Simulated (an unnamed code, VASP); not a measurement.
InP: VASP beside the unnamed code

POSCAR

```
InP
1.0
    3.7369673609      0.0000000000      0.0000000000
    0.0000000000      3.7369673609      0.0000000000
    0.0000000000      0.0000000000      3.7369673609
In P
1 1
Direct
    0.0000000000      0.0000000000      0.0000000000
    0.5000000000      0.5000000000      0.5000000000
```

Contents of INCAR.step1:

```
ALGO = Normal ; EDIFF = 1E-4
ENCUT = 600 ; GGA = PE
ISMEAR = 0 ; LASPH = True
LCHARG = False ; LREAL = False
LWAVE = True ; NELM = 60
PREC = Accurate ; SIGMA = 0.1
```

The input INCAR.step2:

```
ALGO = Normal ; EDIFF = 1E-6
EDIFFG = -0.04 ; ENCUT = 600
IBRION = 2 ; ISIF = 3
ISMEAR = 0 ; ISTART = 1
LASPH = True ; LCHARG = False
LMIXTAU = True ; LREAL = False
LWAVE = False ; METAGGA = R2SCAN
NELM = 60 ; NSW = 90
PREC = Accurate ; SIGMA = 0.1
```

The input KPOINTS:

```
k-points
0
Gamma
  6 6 6
```

Input for the unnamed code:

```yaml
crystal:
  lattice:
    - [3.7369673609, 0.0, 0.0]
    - [0.0, 3.7369673609, 0.0]
    - [0.0, 0.0, 3.7369673609]
  atoms:
    - { symbol: In, position: [0.0, 0.0, 0.0] }
    - { symbol: P, position: [0.5, 0.5, 0.5] }
basis:
  ecutwfc: 500
kpoints:
  mp_grid: { grid: [6, 6, 6] }
hamiltonian:
  xc: r2scan
scf:
  occupations: { method: gaussian, width: 0.1 }
  lower_state_search: "off"
output:
  forces: true
  stress: true
  eigenvalues: true
relax:
  adjacent_minimum: "off"
  f_tol: 0.04
  max_steps: 70
  cell: { stress_tol: 0.4 }
```

Alike in both runs: task relaxation of cell and atoms; functional r2SCAN; k mesh 6 × 6 × 6; occupations gaussian, width 0.1 eV; no spin polarisation.

|  | VASP | unnamed code |
| --- | --- | --- |
| version | VASP 6.6.1 | unnamed code |
| potentials or method | VASP PAW PBE potentials, release 64 (In_d, P), cutoff 600 eV | scalar-relativistic, plane waves, PAW |
| valence electrons in the cell | 18 | 18 |

|  | VASP | unnamed code | unnamed code less VASP |
| --- | --- | --- | --- |
| gap on the k mesh at the Fermi level, each at its own relaxed structure (eV) | none | none | - |
| relaxed volume (Å³/atom) | 19.92 | 19.90 | -0.028 |
| relaxed length of the cell vector where the two differ most in proportion (Å) | 3.416 | 3.414 | -0.0016 |

VASP's potentials were made for PBE, not for r2SCAN. A gap of «none» marks a metal or a gap that the smearing closes.

Noted on VASP's run: the volume moved by over 15 %; too few bands were computed for a metal, which touches its energy and stress.

Cost of the runs:

|  | VASP | unnamed code |
| --- | --- | --- |
| wall time | not given | 13 s |
| run on | 1 core | 1 thread |
| processor | Intel Xeon Platinum 8259CL (Skylake/Cascade Lake) | Intel Xeon 6975P-C (Granite Rapids) |
| launch command | `mpirun -np 1 vasp_std > vasp.out` | `dft run input.yaml --threads 1 --pin off --max-ram 3072MiB --backend cpu --events-out ev --progress --plain --runs-dir out` |

Each run was timed once on a host shared with other jobs, which can slow it. The unnamed code's time covers its whole relaxation, of 6 steps. The unnamed code was a development build.
